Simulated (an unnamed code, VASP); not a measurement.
**TaC in VASP and in the unnamed code**

Contents of INCAR:

```
SYSTEM = TaC
AGGAC = 1.0 ; AGGAX = 1.0
ALDAC = 0.0 ; ALDAX = 1.0
ALGO = Normal ; EDIFF = 1E-7
EDIFFG = -0.01 ; ENCUT = 600
GGA = B5 ; GGA_COMPAT = .FALSE.
IBRION = 2 ; ISIF = 3
ISMEAR = -1 ; IVDW = 13
LASPH = .TRUE. ; LCHARG = .FALSE.
LREAL = .FALSE. ; LWAVE = .FALSE.
NELM = 120 ; NELMIN = 4
NSW = 60 ; PREC = Accurate
SIGMA = 0.05 ; VDW_A1 = 0.44488865
VDW_A2 = 4.0933009 ; VDW_S6 = 1.0
VDW_S8 = 2.34076671
```

File KPOINTS:

```
k-points
0
G
  10 10 10
  0 0 0
```

POSCAR

```
TaC
1.0
    0.0000000000      2.2230000000      2.2230000000
    2.2230000000      0.0000000000      2.2230000000
    2.2230000000      2.2230000000      0.0000000000
Ta C
1 1
Direct
    0.0000000000      0.0000000000      0.0000000000
    0.5000000000      0.5000000000      0.5000000000
```

Contents of input.yaml:

```yaml
crystal:
  lattice:
    - [0.0, 2.223, 2.223]
    - [2.223, 0.0, 2.223]
    - [2.223, 2.223, 0.0]
  atoms:
    - { symbol: Ta, position: [0.0, 0.0, 0.0] }
    - { symbol: C, position: [0.5, 0.5, 0.5] }
hamiltonian:
  xc: blyp
  pseudopotentials: { kind: paw }
  dispersion: d4
kpoints:
  mp_grid: { grid: [10, 10, 10] }
scf:
  occupations: { method: fermi_dirac, width: 0.05 }
output:
  forces: true
  stress: true
relax:
  f_tol: 0.01
  max_steps: 40
  cell: { stress_tol: 0.05 }
```

Alike in both runs: task relaxation of cell and atoms; functional BLYP; dispersion D4; k mesh 10 × 10 × 10; occupations fermi-dirac, width 0.05 eV; no spin polarisation.

```csv
,VASP,unnamed code
version,VASP 6.6.1,unnamed code
potentials or method,"VASP PAW PBE potentials, release 64 (Ta_pv, C)",unnamed-code PAW
plane-wave cutoff (eV),600,420
valence electrons in the cell,15,17
```

```tsv
	VASP	unnamed code	unnamed code less VASP
relaxed volume (Å³/atom)	11.33	11.27	-0.065
relaxed length of the cell vector where the two differ most in proportion (Å)	3.177	3.171	-0.0061
```

VASP's potentials were made for PBE, not for BLYP. VASP's potentials hold 15 valence electrons a cell and the unnamed code's 17, so a difference there can come from the potentials and not from the codes.

Spin-orbit coupling is off throughout. Noted on the unnamed code's run: the plane-wave basis is chosen anew once the cell has moved, so the energies of steps on either side of that aren't comparable.

How long it took:

- unnamed code: 4.7 s of wall time on 2 threads of an Arm Neoverse V2, started by `dft run input.yaml --threads 2 --pin off --max-ram 5632MiB --backend cpu --events-out ev --progress --plain --runs-dir out`.

Each time is that of a single run on a shared host, so it is rough. The unnamed code's time covers its whole relaxation, of 7 steps. The unnamed code was a development build.
